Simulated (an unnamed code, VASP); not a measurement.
**Two plane-wave programs on La4O5**

Contents of INCAR:

```
SYSTEM = La4O5
  PREC = Accurate
  ENCUT = 520
  EDIFF = 1E-6
  ISMEAR = 0
  SIGMA = 0.05
  LREAL = .FALSE.
  LASPH = .TRUE.
  NELM = 200
  ALGO = Normal
  ISIF = 2
  LWAVE = .FALSE.
  LCHARG = .FALSE.
  LDIPOL = .TRUE.
  IDIPOL = 3
  DIPOL = 0.5 0.5 0.369
  GGA = PE
  IVDW = 12
  NBANDS = 47
  GGA_COMPAT = .FALSE.
  LMAXMIX = 6
  NELMDL = -8
```

The input KPOINTS:

```
regular mesh
0
G
  12 12 1
  0 0 0
```

Contents of POSCAR:

```
La4O5
1.0
    3.9219761472      0.0000000000      0.0000000000
   -1.9609880736      3.3965309765      0.0000000000
    0.0000000000      0.0000000000     29.3705022091
O La
5 4
Direct
    0.3333333333      0.6666666667      0.2113293687
    0.0000000000      0.0000000000      0.2844464724
    0.6666666667      0.3333333333      0.3581578585
    0.3333333333      0.6666666667      0.4185415025
    0.0000000000      0.0000000000      0.4947554424
    0.6666666667      0.3333333333      0.2325305302
    0.3333333333      0.6666666667      0.3354259772
    0.6666666667      0.3333333333      0.4414722446
    0.3333333333      0.6666666667      0.5406948589
```

Input for the unnamed code:

```yaml
crystal:
  lattice:
    - [3.9219761472, 0.0, 0.0]
    - [-1.9609880736, 3.3965309765, 0.0]
    - [0.0, 0.0, 29.3705022091]
  atoms:
    - { symbol: O, position: [0.3333333333, 0.6666666667, 0.2113293687] }
    - { symbol: La, position: [0.6666666667, 0.3333333333, 0.2325305302] }
    - { symbol: O, position: [0.0, 0.0, 0.2844464724] }
    - { symbol: La, position: [0.3333333333, 0.6666666667, 0.3354259772] }
    - { symbol: O, position: [0.6666666667, 0.3333333333, 0.3581578585] }
    - { symbol: O, position: [0.3333333333, 0.6666666667, 0.4185415025] }
    - { symbol: La, position: [0.6666666667, 0.3333333333, 0.4414722446] }
    - { symbol: O, position: [0.0, 0.0, 0.4947554424] }
    - { symbol: La, position: [0.3333333333, 0.6666666667, 0.5406948589] }
basis:
  ecutwfc: 420
kpoints:
  mp_grid: { grid: [12, 12, 1] }
hamiltonian:
  xc: pbe
  dispersion: d3bj
  pseudopotentials: { kind: paw, paw: { folder: soft_1 } }
scf:
  occupations: { method: gaussian, width: 0.05 }
  n_extra_bands: 9
  max_iter: 160
output:
  forces: true
  eigenvalues: true
  write_density: true
  write_potential: true
  elf: true
  volumetric_format: npy
efield:
  axis: 3
  dipole_correction: true
```

Alike in both runs: task single point; functional PBE; dispersion D3(BJ); k mesh 12 × 12 × 1; occupations gaussian, width 0.05 eV; no spin polarisation.

```csv
,VASP,unnamed code
version,VASP 6.6.1,unnamed code
potentials or method,"VASP PAW PBE potentials, release 64 (O, La), cutoff 520 eV","scalar-relativistic, plane waves, PAW"
valence electrons in the cell,74,74
```

VASP gave:

- gap on the k mesh at the Fermi level (eV): none
- rms of the force components (eV/Å): 0.054

Estimate the unnamed code's values.

gap on the k mesh at the Fermi level (eV): none; rms of the force components (eV/Å): 0.051.

A gap of «none» marks a metal or a gap that the smearing closes. The unnamed code's warnings: vacuum below fermi, xc potential rough in thin density.

Neither program's run includes spin-orbit coupling.

Cost of the runs:

|  | unnamed code | VASP |
| --- | --- | --- |
| wall time | 38 s | not given |
| run on | 4 threads | 1 core |
| processor | Intel Xeon Platinum 8259CL (Skylake/Cascade Lake) | Intel Xeon 6975P-C |
| launch command | `dft run input.yaml --threads 4 --pin off --max-ram 11264MiB --backend cpu --events-out ev --progress --plain --runs-dir out` | `mpirun -np 1 vasp_std > vasp.out` |

Each run was timed once on a host shared with other jobs, which can slow it. A run may also have computed things that aren't shown. The unnamed code was a development build.
